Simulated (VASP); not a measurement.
# FePF2 (P1) in VASP: single point with r2SCAN+U

Aim: the single point of FePF2 with r2SCAN+U.

All numbers are computed with VASP 6.6.1; they aren't measurements. Logs are shortened: lines on timing, memory, paths and dates and some standing lists are left out, and cuts for length are marked.

## (1) The cell of the first run

The typed cell holds 4 atoms: a = 3.096 Å, b = 2.987 Å, c = 6.631 Å, α = 78.08°, β = 104.67°, γ = 118.92°.

## (2) Single point, r2SCAN+U, collinear spin, ferromagnetic start

Input file POSCAR:

```
FePF2
1.0
    3.0953880000      0.0602330000     -0.0397550000
   -1.4955310000      2.5857190000     -0.0300700000
   -1.6113660000      0.7242280000      6.3910400000
P F Fe
1 2 1
Direct
    0.9704270000      0.9981790000      0.9973890000
    0.0539320000      0.8440090000      0.3118500000
    0.8876660000      0.1200370000      0.6581120000
    0.5417470000      0.5687270000      0.4958400000
```

Input file INCAR.step1:

```
SYSTEM = FePF2
  ALGO = Normal
  EDIFF = 1E-4
  ENCUT = 520
  GGA = PE
  ISMEAR = -5
  ISPIN = 2
  LASPH = .True.
  LCHARG = .False.
  LDAU = .True.
  LDAUJ = 0 0 0
  LDAUL = -1 -1 2
  LDAUTYPE = 2
  LDAUU = 0 0 5.04
  LMAXMIX = 4
  LREAL = .False.
  LWAVE = .True.
  MAGMOM = 0 0.05 0.07 3.45
  NELM = 150
  PREC = Accurate
  SIGMA = 0.1
```

Input file INCAR.step2:

```
SYSTEM = FePF2
  ALGO = Normal
  EDIFF = 1E-6
  ENCUT = 520
  ISIF = 2
  ISMEAR = -1
  ISPIN = 2
  ISTART = 1
  LASPH = .True.
  LCHARG = .False.
  LDAU = .True.
  LDAUJ = 0 0 0
  LDAUL = -1 -1 2
  LDAUPRINT = 1
  LDAUTYPE = 2
  LDAUU = 0 0 5.04
  LMAXMIX = 4
  LMIXTAU = .True.
  LORBIT = 11
  LREAL = .False.
  LWAVE = .False.
  MAGMOM = 0 0.05 0.07 3.45
  METAGGA = R2SCAN
  NELM = 150
  PREC = Accurate
  SIGMA = 0.1
```

Input file KPOINTS:

```
Automatic mesh
0
Gamma
  7 7 3
  0 0.5 0
```

Potentials or basis: VASP PAW PBE potentials, release 64 (P, F, Fe).

Command:

```sh
$ cat potpaw_PBE.64/P/POTCAR potpaw_PBE.64/F/POTCAR potpaw_PBE.64/Fe/POTCAR > POTCAR
$ cp INCAR.step1 INCAR
$ mpirun -np 1 vasp_std > vasp.out
$ cp INCAR.step2 INCAR
$ mpirun -np 1 vasp_std > vasp.out
```

OUTCAR:

```text
SYSTEM = FePF2
   EDIFF = 1E-6
   ENCUT = 520
   ISIF = 2
   ISMEAR = -1
   ISPIN = 2
   ISTART = 1
   LASPH = .True.
   LORBIT = 11
   LREAL = .False.
   METAGGA = R2SCAN
   NELM = 150
   PREC = Accurate

 ion  position               nearest neighbor table
   1  0.970  0.998  0.997-   2 2.02   3 2.17
   2  0.054  0.844  0.312-   4 2.00   1 2.02   4 2.07   4 2.33
   3  0.888  0.120  0.658-   4 1.86   4 2.08   1 2.17   4 2.22
   4  0.542  0.569  0.496-   3 1.86   2 2.00   2 2.07   3 2.08   3 2.22   2 2.33

  LATTYP: Found a triclinic cell.
 ALAT       =     3.0962292139
 B/A-ratio  =     0.9647916469
 C/A-ratio  =     2.1217299763
 COS(alpha) =     0.0194652616
 COS(beta)  =     0.2157485111
 COS(gamma) =     0.4835394696

  Lattice vectors:

 A1 = (  -3.0953880000,  -0.0602330000,   0.0397550000)
 A2 = (  -1.4955310000,   2.5857190000,  -0.0300700000)
 A3 = (  -1.4840220000,  -0.7844610000,  -6.3512850000)

Analysis of symmetry for initial positions (statically):
=====================================================================
 Subroutine PRICEL returns:
 Original cell was already a primitive cell.

 Routine SETGRP: Setting up the symmetry group for a
 triclinic supercell.

 Subroutine GETGRP returns: Found  1 space group operations
 (whereof  1 operations were pure point group operations)
 out of a pool of  2 trial point group operations.

The static configuration has the point symmetry C_1 .

Analysis of symmetry for dynamics (positions and initial velocities):
=====================================================================
 Subroutine PRICEL returns:
 Original cell was already a primitive cell.

 Routine SETGRP: Setting up the symmetry group for a
 triclinic supercell.

 Subroutine GETGRP returns: Found  1 space group operations
 (whereof  1 operations were pure point group operations)
 out of a pool of  2 trial point group operations.

The dynamic configuration has the point symmetry C_1 .

Analysis of structural, dynamic, and magnetic symmetry:
=====================================================================
 Subroutine PRICEL returns:
 Original cell was already a primitive cell.

 Routine SETGRP: Setting up the symmetry group for a
 triclinic supercell.

 Subroutine GETGRP returns: Found  1 space group operations
 (whereof  1 operations were pure point group operations)
 out of a pool of  2 trial point group operations.

The overall configuration has the point symmetry C_1 .

 Subroutine INISYM returns: Found  1 space group operations
 (whereof  1 operations are pure point group operations),
 and found     1 'primitive' translations

----------------------------------------------------------------------------------------

                                     Primitive cell

  volume of cell :      51.6761

  direct lattice vectors                    reciprocal lattice vectors
     3.095388000  0.060233000 -0.039755000     0.320210248  0.185897456  0.059668499
    -1.495531000  2.585719000 -0.030070000    -0.008006474  0.381582501 -0.045259315
    -1.611366000  0.724228000  6.391040000     0.001954174  0.002951717  0.156627274

  length of vectors
     3.096229214  2.987216083  6.630716316     0.375037061  0.384340623  0.156667273

  position of ions in fractional coordinates (direct lattice)
     0.970427000  0.998179000  0.997389000
     0.053932000  0.844009000  0.311850000
[... 77 lines left out ...]
   LSORBIT =      F    spin-orbit coupling
   LASPH  =      T    aspherical Exc in radial PAW
   ENCUT  =  520.0 eV  38.22 Ry    6.18 a.u.   5.76  5.55 12.33*2*pi/ulx,y,z
   NELM   =    150;   NELMIN=  2; NELMDL=  0     # of ELM steps
   EDIFF  = 0.1E-05   stopping-criterion for ELM
   LREAL  =      F    real-space projection
   EDIFFG = 0.1E-04   stopping-criterion for IOM
   NSW    =      0    number of steps for IOM
   IBRION =     -1    ionic relax: 0-MD 1-quasi-New 2-CG
   NFREE  =      0    steps in history (QN), initial steepest desc. (CG)
   ISIF   =      2    stress and relaxation
   ISYM   =      2    0-nonsym 1-usesym 2-fastsym
   POTIM  = 0.5000    time-step for ionic-motion
   TEBEG  =    0.0;   TEEND  =   0.0 temperature during run
   PSTRESS=    0.0 pullay stress
   NELECT =      27.0000    total number of electrons
   NUPDOWN=      -1.0000    fix difference up-down
   EMIN   =  10.00;   EMAX   =-10.00  energy-range for DOS
   EFERMI =   0.00;   METHOD = LEGACY
   ISMEAR =    -1;   SIGMA  =   0.10  broadening in eV -4-tet -1-fermi 0-gaus
   EFERMI_NEDOS =   21; number of points for ismear=-14 and -15
   IALGO  =     38    algorithm
   IMIX   =      4    mixing-type and parameters
     AMIX     =   0.40;   BMIX     =  1.00
     AMIX_MAG =   1.60;   BMIX_MAG =  1.00
  volume/ion in A,a.u.               =      12.92        87.18
  Fermi-wavevector in a.u.,A,eV,Ry     =   1.318559  2.491715 23.655059  1.738598
  Thomas-Fermi vector in A             =   2.448520
   LORBIT       =     11    0 simple, 1 ext, 2 COOP (PROOUT), +10 PAW based schemes
 LDA+U is selected, type is set to LDAUTYPE =  2
   angular momentum for each species LDAUL =    -1   -1    2
   U (eV)           for each species LDAUU =   0.0  0.0  5.0
   J (eV)           for each species LDAUJ =   0.0  0.0  0.0
   METAGGA = R2SCAN    functional components
   LHFCALC =     F    Hartree Fock is set to
   AEXX    =    0.0000 exact exchange contribution
   IVDW    =     0    specifies the selected vdW correction
   LEPSILON=     F    determine dielectric tensor
   LRPA    =     F    only Hartree local field effects (RPA)
 spin polarized calculation
  energy-cutoff  :      520.00
  volume of cell :       51.68
 maximum number of plane-waves:      1405
   NGX = 11   NGY = 11   NGZ = 25

atom =   4  type =  3  l = 2

 onsite density matrix

spin component  1

  0.9903  0.0014  0.0006 -0.0176 -0.0004
  0.0014  1.0055  0.0005  0.0001 -0.0263
  0.0006  0.0005  0.9764 -0.0014  0.0023
 -0.0176  0.0001 -0.0014  1.0058  0.0011
 -0.0004 -0.0263  0.0023  0.0011  0.9951

spin component  2

  0.1556 -0.1294  0.0843  0.0884 -0.1991
 -0.1294  0.3768 -0.0410 -0.0649  0.3642
  0.0843 -0.0410  0.0894  0.0833 -0.0862
  0.0884 -0.0649  0.0833  0.1499 -0.1208
 -0.1991  0.3642 -0.0862 -0.1208  0.5546

 occupancies and eigenvectors

  o =  0.0204  v =  0.0000  0.0000  0.0000  0.0000  0.0000  0.4835  0.0583 -0.8184  0.2956  0.0752      0.0000  0.0000  0.0000  0.0000  0.0000  0.0000  0.0000  0.0000  0.0000  0.0000
  o =  0.0550  v =  0.0000  0.0000  0.0000  0.0000  0.0000  0.7196 -0.0223  0.2116 -0.6342  0.1862      0.0000  0.0000  0.0000  0.0000  0.0000  0.0000  0.0000  0.0000  0.0000  0.0000
  o =  0.0805  v =  0.0000  0.0000  0.0000  0.0000  0.0000  0.0242 -0.7002  0.1257  0.2828  0.6429      0.0000  0.0000  0.0000  0.0000  0.0000  0.0000  0.0000  0.0000  0.0000  0.0000
  o =  0.2065  v =  0.0000  0.0000  0.0000  0.0000  0.0000  0.3923  0.4455  0.4980  0.6244  0.0983      0.0000  0.0000  0.0000  0.0000  0.0000  0.0000  0.0000  0.0000  0.0000  0.0000
  o =  0.9639  v =  0.0000  0.0000  0.0000  0.0000  0.0000 -0.3065  0.5544 -0.1468 -0.2012  0.7326      0.0000  0.0000  0.0000  0.0000  0.0000  0.0000  0.0000  0.0000  0.0000  0.0000
  o =  0.9722  v =  0.1159 -0.5494  0.4605  0.1045 -0.6796  0.0000  0.0000  0.0000  0.0000  0.0000      0.0000  0.0000  0.0000  0.0000  0.0000  0.0000  0.0000  0.0000  0.0000  0.0000
  o =  0.9774  v = -0.1380  0.2967  0.8846 -0.0558  0.3274  0.0000  0.0000  0.0000  0.0000  0.0000      0.0000  0.0000  0.0000  0.0000  0.0000  0.0000  0.0000  0.0000  0.0000  0.0000
  o =  0.9790  v = -0.8184 -0.1181 -0.0600 -0.5337 -0.1668  0.0000  0.0000  0.0000  0.0000  0.0000      0.0000  0.0000  0.0000  0.0000  0.0000  0.0000  0.0000  0.0000  0.0000  0.0000
  o =  1.0172  v = -0.5397  0.0991 -0.0388  0.8321 -0.0705  0.0000  0.0000  0.0000  0.0000  0.0000      0.0000  0.0000  0.0000  0.0000  0.0000  0.0000  0.0000  0.0000  0.0000  0.0000
  o =  1.0272  v =  0.0802  0.7658 -0.0167 -0.0934 -0.6310  0.0000  0.0000  0.0000  0.0000  0.0000      0.0000  0.0000  0.0000  0.0000  0.0000  0.0000  0.0000  0.0000  0.0000  0.0000

 number of electron      27.0000010 magnetization       3.7757628

 Free energy of the ion-electron system (eV)
  ---------------------------------------------------
  ext. energy  EPLUGINS =         0.00000000
  ---------------------------------------------------
  free energy    TOTEN  =       -31.24233363 eV

  energy without entropy =      -31.19663447  energy(sigma->0) =      -31.21948405

 E-fermi :   6.2457     XC(G=0): -11.0634

 val. band max:        6.2348598097   @ k =  -0.0000   0.2143   0.3333
 cond. band min:       6.2482515109   @ k =  -0.1429  -0.2143   0.3333
 fundamental gap:      0.0133917012
 Fermi energy:         6.2457119148

 spin component 1

 k-point     1 :      -0.0000    0.0714   -0.0000
  band No.  band energies     occupation
      1     -23.2651      1.00000
      2     -22.8535      1.00000
      3      -7.7135      1.00000
      4      -5.1733      1.00000
      5      -4.6066      1.00000
      6      -4.0027      1.00000
[... 1049 lines left out ...]
     18      12.3148      0.00000
     19      12.9217      0.00000

 [... further k-points ...]
[... 5 lines left out ...]
  --------------------------------------------------------------------------------------
  -------------------------------------------------------------------------------------
  Total        2.0997028      2.2540477      8.4434994     -0.2222825      0.4658554     -0.4848065
  in kB       65.0996753     69.8850211    261.7842299     -6.8916985     14.4434900    -15.0310538
  external PRESSURE =     132.2563088 kB  Pullay stress =       0.0000000 kB

 VOLUME and BASIS-vectors are now :
 -----------------------------------------------------------------------------
  energy-cutoff  :      520.00
  volume of cell :       51.68
      direct lattice vectors                 reciprocal lattice vectors
     3.095388000  0.060233000 -0.039755000     0.320210248  0.185897456  0.059668499
    -1.495531000  2.585719000 -0.030070000    -0.008006474  0.381582501 -0.045259315
    -1.611366000  0.724228000  6.391040000     0.001954174  0.002951717  0.156627274

 POSITION                                       TOTAL-FORCE (eV/Angst)
 -----------------------------------------------------------------------------------
     -0.09612      3.36180      6.30576         0.010634      0.013527     -0.134023
     -1.59781      2.41147      1.96552         0.433902      0.532785      0.833186
      1.50769      0.84047      4.16712         0.414809      1.812403      0.054823
      0.02739      1.86230      3.13029        -0.859346     -2.358714     -0.753986
 -----------------------------------------------------------------------------------
    total drift:                               -0.001345     -0.000275     -0.000407

  FREE ENERGIE OF THE ION-ELECTRON SYSTEM (eV)
  ---------------------------------------------------
  free  energy   TOTEN  =       -31.2423336295 eV

  energy  without entropy=      -31.1966344700  energy(sigma->0) =      -31.21948405

 total charge

# of ion       s       p       d       tot
------------------------------------------
    1        1.198   1.078   0.000   2.277
    2        1.759   4.379   0.000   6.138
    3        1.758   4.399   0.000   6.157
    4        0.275   0.333   6.274   6.882
--------------------------------------------------
tot          4.990  10.190   6.274  21.453

 magnetization (x)

# of ion       s       p       d       tot
------------------------------------------
    1       -0.000  -0.007   0.000  -0.007
    2        0.005   0.032   0.000   0.037
    3        0.006   0.044   0.000   0.050
    4        0.028   0.021   3.640   3.689
--------------------------------------------------
tot          0.038   0.090   3.640   3.769
```

It took 11 min on 1 thread of AMD EPYC 9R45 (Zen 5), shared host; peak memory 0.25 GiB.

Results:

- Free energy: -31.2423 eV
- Pressure: 13.2 GPa
- Largest force: 2.621 eV/Å
- Net moment: 3.78 μB per cell
- Site moments: P -0.01; F +0.04, +0.05; Fe +3.69 μB
- Valence electrons inside the program's atomic spheres: P 2.28; F 6.14, 6.16; Fe 6.88

Forces on the atoms (eV/Å):
```
P    0.011  0.014 -0.134
F    0.434  0.533  0.833
F    0.415  1.812  0.055
Fe  -0.859 -2.359 -0.754
```

Eigenvalues of the final occupation matrices:
```tsv
site	spin	trace	eigenvalues
site 4 d	1	4.97	0.97 0.98 0.98 1.02 1.03
site 4 d	2	1.33	0.02 0.05 0.08 0.21 0.96
```

Caveat: the PAW data sets were made with another functional, which shifts forces and pressure a little; a cell with one magnetic atom can't hold antiferromagnetic order, which such compounds often take; tetrahedron occupations give inexact forces and stress in metals.
